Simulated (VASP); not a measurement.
# AlN in VASP: a series of runs

AlN is run at these levels: PBEsol; tasks: single point.

All numbers are computed with VASP 6.6.1; they aren't measurements. Logs are shortened: lines on timing, memory, paths and dates and some standing lists are left out, and cuts for length are marked.

## (1) The cell of the first run

It takes space group R3m (No. 160, trigonal). The conventional cell has a = 3.088 Å, b = 3.088 Å, c = 7.620 Å, α = 90.00°, β = 90.00°, γ = 120.00°. Al (site symmetry 3m) has 4 N at 1.89 to 1.90 Å within 2.5 Å. N (site symmetry 3m) has 4 Al at 1.89 to 1.90 Å within 2.5 Å.

## (2) Single point, PBEsol (equal xy, yz and zx engineering shears of +0.5 %)

Contents of INCAR:

```
PREC     = Accurate       # precision mode
ENCUT    = 600            # plane-wave cutoff, eV
EDIFF    = 1E-6           # SCF threshold, eV
ISMEAR   = 0              # smearing method
SIGMA    = 0.01           # smearing width, eV
LREAL    = False          # projectors in reciprocal space
LASPH    = True           # aspherical terms in the spheres
NELM     = 120            # most SCF steps
ALGO     = Normal         # electronic algorithm
ISIF     = 2              # what is computed and relaxed
LWAVE    = False          # write WAVECAR
LCHARG   = True           # write CHGCAR
GGA      = PS             # functional
LELF     = True           # ELF
LVHAR    = True         
NBANDS   = 11             # bands
GGA_COMPAT= False
```

Contents of KPOINTS:

```
regular mesh
0
Gamma
  8 8 8
```

Contents of POSCAR:

```
AlN
1.0
    0.0109433892      2.1941495319      2.1941495319
    2.1941495319      0.0109433892      2.1941495319
    2.1941495319      2.1941495319      0.0109433892
Al N
1 1
Direct
    0.0003508434      0.0003508434      0.0003508434
    0.2496491566      0.2496491566      0.2496491566
```

Potentials or basis: VASP PAW PBE potentials, release 64 (Al, N).

On the command line:

```bash
> cat potpaw_PBE.64/Al/POTCAR potpaw_PBE.64/N/POTCAR > POTCAR
> mpirun -np 1 vasp_std > vasp.out
```

OUTCAR:

```text
PREC = Accurate
   ENCUT = 600
   EDIFF = 1E-6
   ISMEAR = 0
   LREAL = False
   LASPH = True
   NELM = 120
   ISIF = 2
   GGA = PS

 ion  position               nearest neighbor table
   1  0.000  0.000  0.000-   2 1.89   2 1.89   2 1.89   2 1.90
   2  0.250  0.250  0.250-   1 1.89   1 1.89   1 1.89   1 1.90

  LATTYP: Found a trigonal (rhomboedric) cell.
 ALAT       =     3.1030153229
 COS(alpha) =     0.5049812504

  Lattice vectors:

 A1 = (   0.0109433892,   2.1941495319,   2.1941495319)
 A2 = (   2.1941495319,   0.0109433892,   2.1941495319)
 A3 = (   2.1941495319,   2.1941495319,   0.0109433892)

Analysis of symmetry for initial positions (statically):
=====================================================================
 Subroutine PRICEL returns:
 Original cell was already a primitive cell.

 Routine SETGRP: Setting up the symmetry group for a
 trigonal (rhombohedral) supercell.

 Subroutine GETGRP returns: Found  6 space group operations
 (whereof  6 operations were pure point group operations)
 out of a pool of 12 trial point group operations.

The static configuration has the point symmetry C_3v.

Analysis of symmetry for dynamics (positions and initial velocities):
=====================================================================
 Subroutine PRICEL returns:
 Original cell was already a primitive cell.

 Routine SETGRP: Setting up the symmetry group for a
 trigonal (rhombohedral) supercell.

 Subroutine GETGRP returns: Found  6 space group operations
 (whereof  6 operations were pure point group operations)
 out of a pool of 12 trial point group operations.

The dynamic configuration has the point symmetry C_3v.

 Subroutine INISYM returns: Found  6 space group operations
 (whereof  6 operations are pure point group operations),
 and found     1 'primitive' translations

----------------------------------------------------------------------------------------

                                     Primitive cell

  volume of cell :      20.9685

  direct lattice vectors                    reciprocal lattice vectors
     0.010943389  2.194149532  2.194149532    -0.229590679  0.228451271  0.228451271
     2.194149532  0.010943389  2.194149532     0.228451271 -0.229590679  0.228451271
     2.194149532  2.194149532  0.010943389     0.228451271  0.228451271 -0.229590679

  length of vectors
     3.103015323  3.103015323  3.103015323     0.396348138  0.396348138  0.396348138

  position of ions in fractional coordinates (direct lattice)
     0.000350843  0.000350843  0.000350843
     0.249649157  0.249649157  0.249649157

  ion indices of the primitive-cell ions
   primitive index   ion index
                 1           1
                 2           2

----------------------------------------------------------------------------------------

 KPOINTS: regular mesh

Automatic generation of k-mesh.
 Grid dimensions read from file:
 generate k-points for:    8    8    8

 Generating k-lattice:

  Cartesian coordinates                     Fractional coordinates (reciprocal lattice)
    -0.028698835  0.028556409  0.028556409     0.125000000  0.000000000  0.000000000
     0.028556409 -0.028698835  0.028556409     0.000000000  0.125000000  0.000000000
     0.028556409  0.028556409 -0.028698835     0.000000000  0.000000000  0.125000000

  Length of vectors
     0.049543517  0.049543517  0.049543517

  Shift w.r.t. Gamma in fractional coordinates (k-lattice)
     0.000000000  0.000000000  0.000000000

 Subroutine IBZKPT returns following result:
 ===========================================

 Found     65 irreducible k-points:

 Following reciprocal coordinates:
            Coordinates               Weight
  0.000000  0.000000  0.000000      1.000000
  0.125000  0.000000 -0.000000      6.000000
  0.250000  0.000000 -0.000000      6.000000
  0.375000  0.000000  0.000000      6.000000
  0.500000  0.000000 -0.000000      3.000000
  0.125000  0.125000  0.000000      6.000000
[... 16 lines left out ...]
  0.250000  0.125000  0.125000      6.000000
  0.375000  0.125000  0.125000      6.000000
 [... further k-points ...]
   k-points           NKPTS =     65   k-points in BZ     NKDIM =     65   number of bands    NBANDS=     11
   number of dos      NEDOS =    301   number of ions     NIONS =      2
   total plane-waves  NPLWV =  21952
   dimension x,y,z NGX =    28 NGY =   28 NGZ =   28
   dimension x,y,z NGXF=    56 NGYF=   56 NGZF=   56
   ions per type =               1   1
   NGX,Y,Z   is equivalent  to a cutoff of  15.00, 15.00, 15.00 a.u.
   NGXF,Y,Z  is equivalent  to a cutoff of  30.00, 30.00, 30.00 a.u.
 SYSTEM =  unknown system
   PREC   = accura    normal or accurate (medium, high low for compatibility)
   ISTART =      0    job   : 0-new  1-cont  2-samecut
   ICHARG =      2    charge: 1-file 2-atom 10-const
   ISPIN  =      1    spin polarized calculation?
   LNONCOLLINEAR =      F non collinear calculations
   LSORBIT =      F    spin-orbit coupling
   LASPH  =      T    aspherical Exc in radial PAW
   ENCUT  =  600.0 eV  44.10 Ry    6.64 a.u.   6.20  6.20  6.20*2*pi/ulx,y,z
   NELM   =    120;   NELMIN=  2; NELMDL= -5     # of ELM steps
   EDIFF  = 0.1E-05   stopping-criterion for ELM
   LREAL  =      F    real-space projection
   EDIFFG = 0.1E-04   stopping-criterion for IOM
   NSW    =      0    number of steps for IOM
   IBRION =     -1    ionic relax: 0-MD 1-quasi-New 2-CG
   NFREE  =      0    steps in history (QN), initial steepest desc. (CG)
   ISIF   =      2    stress and relaxation
   ISYM   =      2    0-nonsym 1-usesym 2-fastsym
   POTIM  = 0.5000    time-step for ionic-motion
   TEBEG  =    0.0;   TEEND  =   0.0 temperature during run
   PSTRESS=    0.0 pullay stress
   NELECT =       8.0000    total number of electrons
   NUPDOWN=      -1.0000    fix difference up-down
   EMIN   =  10.00;   EMAX   =-10.00  energy-range for DOS
   EFERMI =   0.00;   METHOD = LEGACY
   ISMEAR =     0;   SIGMA  =   0.01  broadening in eV -4-tet -1-fermi 0-gaus
   EFERMI_NEDOS =   21; number of points for ismear=-14 and -15
   IALGO  =     38    algorithm
   IMIX   =      4    mixing-type and parameters
     AMIX     =   0.40;   BMIX     =  1.00
     AMIX_MAG =   1.60;   BMIX_MAG =  1.00
  volume/ion in A,a.u.               =      10.48        70.75
  Fermi-wavevector in a.u.,A,eV,Ry     =   1.187360  2.243785 19.181812  1.409823
  Thomas-Fermi vector in A             =   2.323513
   LORBIT       =      0    0 simple, 1 ext, 2 COOP (PROOUT), +10 PAW based schemes
   GGA     = PS    functional components
   LHFCALC =     F    Hartree Fock is set to
   AEXX    =    0.0000 exact exchange contribution
   IVDW    =     0    specifies the selected vdW correction
   LEPSILON=     F    determine dielectric tensor
   LRPA    =     F    only Hartree local field effects (RPA)
 non-spin polarized calculation
 Gauss-broadening in eV      SIGMA  =   0.01
  energy-cutoff  :      600.00
  volume of cell :       20.97
 maximum number of plane-waves:       725
 NGX is ok and might be reduce to    28
   NGX = 13   NGY = 13   NGZ = 13

 number of electron       7.9999999 magnetization

 Free energy of the ion-electron system (eV)
  ---------------------------------------------------
  ext. energy  EPLUGINS =         0.00000000
  ---------------------------------------------------
  free energy    TOTEN  =       -15.61199475 eV

  energy without entropy =      -15.61199475  energy(sigma->0) =      -15.61199475

 E-fermi :   5.9733     XC(G=0): -11.1016

 val. band max:        5.8398577446   @ k =   0.0000   0.0000   0.0000
 cond. band min:       9.0007113957   @ k =   0.5000   0.5000   0.0000
 fundamental gap:      3.1608536511
 Fermi energy:         5.9733164104

 k-point     1 :       0.0000    0.0000    0.0000
  band No.  band energies     occupation
      1      -9.1039      2.00000
      2       5.7745      2.00000
      3       5.8399      2.00000
      4       5.8399      2.00000
      5       9.8926      0.00000
      6      18.0953      0.00000
      7      18.2892      0.00000
      8      18.2892      0.00000
      9      23.3532      0.00000
     10      23.3532      0.00000
     11      24.6596      0.00000

 k-point     2 :       0.1250    0.0000   -0.0000
  band No.  band energies     occupation
      1      -8.8748      2.00000
      2       4.6414      2.00000
      3       5.7040      2.00000
      4       5.7583      2.00000
      5      10.8370      0.00000
      6      17.6800      0.00000
      7      18.3021      0.00000
      8      18.4534      0.00000
      9      21.7562      0.00000
     10      21.8240      0.00000
     11      23.6234      0.00000

 k-point     3 :       0.2500    0.0000   -0.0000
  band No.  band energies     occupation
      1      -8.2453      2.00000
      2       2.5533      2.00000
      3       5.5284      2.00000
      4       5.5746      2.00000
      5      12.1371      0.00000
      6      16.6525      0.00000
      7      17.9217      0.00000
      8      18.0179      0.00000
      9      21.8335      0.00000
     10      21.9940      0.00000
     11      22.8177      0.00000

 k-point     4 :       0.3750    0.0000    0.0000
  band No.  band energies     occupation
      1      -7.4467      2.00000
      2       0.7235      2.00000
      3       5.3691      2.00000
      4       5.4072      2.00000
      5      12.8361      0.00000
      6      15.8543      0.00000
      7      17.0828      0.00000
      8      17.1693      0.00000
      9      23.1086      0.00000
     10      23.8414      0.00000
     11      24.0375      0.00000

 k-point     5 :       0.5000    0.0000   -0.0000
  band No.  band energies     occupation
      1      -7.0290      2.00000
      2      -0.0583      2.00000
      3       5.3072      2.00000
      4       5.3420      2.00000
      5      13.0252      0.00000
      6      15.5390      0.00000
      7      16.7435      0.00000
      8      16.8312      0.00000
      9      23.5596      0.00000
     10      25.6026      0.00000
     11      25.8088      0.00000
[... 211 lines left out ...]
 k-point    21 :       0.5000    0.5000    0.0000
  band No.  band energies     occupation
      1      -6.3983      2.00000
      2       0.8909      2.00000
      3       3.9994      2.00000
      4       4.0718      2.00000
      5       9.0007      0.00000
      6      14.2623      0.00000
      7      19.6019      0.00000
      8      21.3476      0.00000
      9      21.3845      0.00000
     10      29.1496      0.00000
     11      29.5872      0.00000

 k-point    22 :       0.1250    0.1250    0.1250
  band No.  band energies     occupation
      1      -8.8785      2.00000
      2       4.5824      2.00000
      3       5.7636      2.00000
      4       5.7636      2.00000
      5      10.8491      0.00000
      6      17.5470      0.00000
      7      18.4567      0.00000
      8      18.4567      0.00000
      9      21.8311      0.00000
     10      21.8311      0.00000
     11      23.6366      0.00000

 k-point    23 :       0.2500    0.1250    0.1250
  band No.  band energies     occupation
      1      -8.5174      2.00000
      2       3.5582      2.00000
      3       5.1204      2.00000
      4       5.7937      2.00000
      5      11.8514      0.00000
      6      17.1281      0.00000
      7      17.7454      0.00000
      8      18.6432      0.00000
      9      20.1375      0.00000
     10      22.2848      0.00000
     11      25.6693      0.00000

 k-point    24 :       0.3750    0.1250    0.1250
  band No.  band energies     occupation
      1      -7.8205      2.00000
      2       1.9257      2.00000
      3       4.5898      2.00000
      4       5.6028      2.00000
      5      12.9712      0.00000
      6      15.8467      0.00000
      7      17.2905      0.00000
      8      17.9178      0.00000
      9      21.1283      0.00000
     10      23.5530      0.00000
     11      25.1868      0.00000

 [... further k-points ...]

------------------------ aborting loop because EDIFF is reached ----------------------------------------

  FORCE on cell =-STRESS in cart. coord.  units (eV):
  Direction    XX          YY          ZZ          XY          YZ          ZX
  --------------------------------------------------------------------------------------
  -------------------------------------------------------------------------------------
  Total       -0.0168849     -0.0168849     -0.0168849     -0.1187793     -0.1187793     -0.1187793
  in kB       -1.2901536     -1.2901536     -1.2901536     -9.0757824     -9.0757824     -9.0757824
  external PRESSURE =      -1.2901536 kB  Pullay stress =       0.0000000 kB

 VOLUME and BASIS-vectors are now :
 -----------------------------------------------------------------------------
  energy-cutoff  :      600.00
  volume of cell :       20.97
      direct lattice vectors                 reciprocal lattice vectors
     0.010943389  2.194149532  2.194149532    -0.229590679  0.228451271  0.228451271
     2.194149532  0.010943389  2.194149532     0.228451271 -0.229590679  0.228451271
     2.194149532  2.194149532  0.010943389     0.228451271  0.228451271 -0.229590679

 POSITION                                       TOTAL-FORCE (eV/Angst)
 -----------------------------------------------------------------------------------
      0.00154      0.00154      0.00154         0.000149      0.000149      0.000149
      1.09827      1.09827      1.09827        -0.000149     -0.000149     -0.000149
 -----------------------------------------------------------------------------------
    total drift:                                0.000009      0.000009      0.000009

  FREE ENERGIE OF THE ION-ELECTRON SYSTEM (eV)
  ---------------------------------------------------
  free  energy   TOTEN  =       -15.6119947466 eV

  energy  without entropy=      -15.6119947466  energy(sigma->0) =      -15.61199475
```

Run time: 10 s. Hardware: 1 thread of Intel Xeon 6975P-C (Granite Rapids), shared host; peak memory 0.15 GiB.

What came out:

```
Free energy            : -15.6120 eV
Pressure               : -0.1 GPa
Band gap on the k mesh : 3.16 eV (least direct gap 4.05 eV)
```

Caveat: the cell differs from its parent crystal (equal xy, yz and zx engineering shears of +0.5 %); the PAW data sets were made with another functional, which shifts forces and pressure a little. A k mesh can miss the band edges.

## (3) Single point, PBEsol (atom 1 moved by [-0.01, -0.01, -0.01] A)

Edit INCAR of step 2 so:

```diff
@@ -11,6 +11,4 @@
 LWAVE    = False          # write WAVECAR
-LCHARG   = True           # write CHGCAR
+LCHARG   = False          # write CHGCAR
 GGA      = PS             # functional
-LELF     = True           # ELF
-LVHAR    = True         
 NBANDS   = 11             # bands
```

KPOINTS is that of step 2.

Contents of POSCAR:

```
AlN
1.0
    0.0000000000      2.1886778373      2.1886778373
    2.1886778373      0.0000000000      2.1886778373
    2.1886778373      2.1886778373      0.0000000000
Al N
1 1
Direct
   -0.0022844842     -0.0022844842     -0.0022844842
    0.2500000000      0.2500000000      0.2500000000
```

Potentials or basis: VASP PAW PBE potentials, release 64 (Al, N).

On the command line:

```bash
> cat potpaw_PBE.64/Al/POTCAR potpaw_PBE.64/N/POTCAR > POTCAR
> mpirun -np 1 vasp_std > vasp.out
```

It took 11 s on 1 thread of Intel Xeon 6975P-C (Granite Rapids), shared host; peak memory 0.16 GiB.

The run converged. Its results:

```yaml
Free_energy: -15.6108 eV
Pressure: -0.1 GPa
Largest_force: 0.239 eV/Å
Band_gap_on_the_k_mesh: 3.13 eV (least direct gap 4.02 eV)
```

Forces in eV/Å, atoms in the order of the input:
```
Al   0.138  0.138  0.138
N   -0.138 -0.138 -0.138
```

Stress tensor (GPa, compression positive):
```
-0.10 -0.66 -0.66
-0.66 -0.10 -0.66
-0.66 -0.66 -0.10
```

Levels at points of the mesh, in eV from the valence-band top:
| k point | band 2 | band 3 | band 4 | band 5 | band 6 | band 7 |
| --- | --- | --- | --- | --- | --- | --- |
| (0.00, 0.00, 0.00) | -0.08 | -0.08 | 0.00 | 4.02 | 12.35 | 12.36 |
| (0.50, 0.00, 0.00) | -5.95 | -0.56 | -0.49 | 7.17 | 9.66 | 10.92 |
| (0.50, 0.50, 0.50) | -5.92 | -0.56 | -0.56 | 7.19 | 9.69 | 10.93 |
| (0.50, 0.50, 0.00) | -4.98 | -1.85 | -1.82 | 3.13 | 8.39 | 13.73 |

Caveat: the cell differs from its parent crystal (atom 1 moved by [-0.01, -0.01, -0.01] A); the PAW data sets were made with another functional, which shifts forces and pressure a little. A k mesh can miss the band edges.

## (4) Single point, PBEsol

Contents of INCAR:

```
PREC = Accurate ; ENCUT = 600
EDIFF = 1E-6 ; ISMEAR = -1
SIGMA = 0.08 ; LREAL = False
LASPH = True ; NELM = 120
ALGO = Normal ; ISIF = 2
LWAVE = False ; LCHARG = True
GGA = PS ; LELF = True
LVHAR = True ; NBANDS = 11
GGA_COMPAT = False
```

Contents of KPOINTS:

```
regular mesh
0
Gamma
  16 16 16
```

Edit POSCAR of step 3 so:

```diff
@@ -8,3 +8,3 @@
 Direct
-   -0.0022844842     -0.0022844842     -0.0022844842
+    0.0000000000      0.0000000000      0.0000000000
     0.2500000000      0.2500000000      0.2500000000
```

On the command line:

```bash
> cat potpaw_PBE.64/Al/POTCAR potpaw_PBE.64/N/POTCAR > POTCAR
> mpirun -np 1 vasp_std > vasp.out
```

Run time: 21 s. Hardware: 1 thread of Intel Xeon 6975P-C (Granite Rapids), shared host; peak memory 0.17 GiB.

It converged, with:

- Free energy: -15.6130 eV
- Pressure: -0.1 GPa
- Band gap on the k mesh: 3.18 eV (least direct gap 4.08 eV)

Levels at points of the mesh, in eV from the valence-band top:
```
           k point  band 1  band 2  band 3  band 4  band 5  band 6  band 7  band 8
(0.00, 0.00, 0.00)  -14.92    0.00    0.00    0.00    4.08   12.41   12.41   12.41
(0.50, 0.00, 0.00)  -12.86   -5.89   -0.48   -0.48    7.23    9.72   11.00   11.00
(0.50, 0.50, 0.00)  -12.22   -4.93   -1.78   -1.78    3.18    8.44   13.79   15.55
```

Caveat: the PAW data sets were made with another functional, which shifts forces and pressure a little. A k mesh can miss the band edges.

## (5) Summary

| cell | k mesh | smearing | gap on the mesh (eV) | pressure (GPa) |
| --- | --- | --- | --- | --- |
| a = 3.103 Å, angles 59.7°, 2 atoms, atomic positions A | 8 × 8 × 8 | gaussian 0.01 eV | 3.16 | -0.1 |
| a = 3.095 Å, angles 60.0°, 2 atoms, atomic positions B | 8 × 8 × 8 | gaussian 0.01 eV | 3.13 | -0.1 |
| a = 3.095 Å, angles 60.0°, 2 atoms, atomic positions A | 16 × 16 × 16 | fermi-dirac 0.08 eV | 3.18 | -0.1 |

Alike in all rows: task single point; level PBEsol; potentials or basis VASP PAW PBE potentials, release 64 (Al, N); no spin polarisation; cutoff (eV) 600.

Caveats: the PAW data sets were made with another functional, which shifts forces and pressure a little.

Total energies depend on the potentials used, so only differences within one code and one set of settings carry meaning.
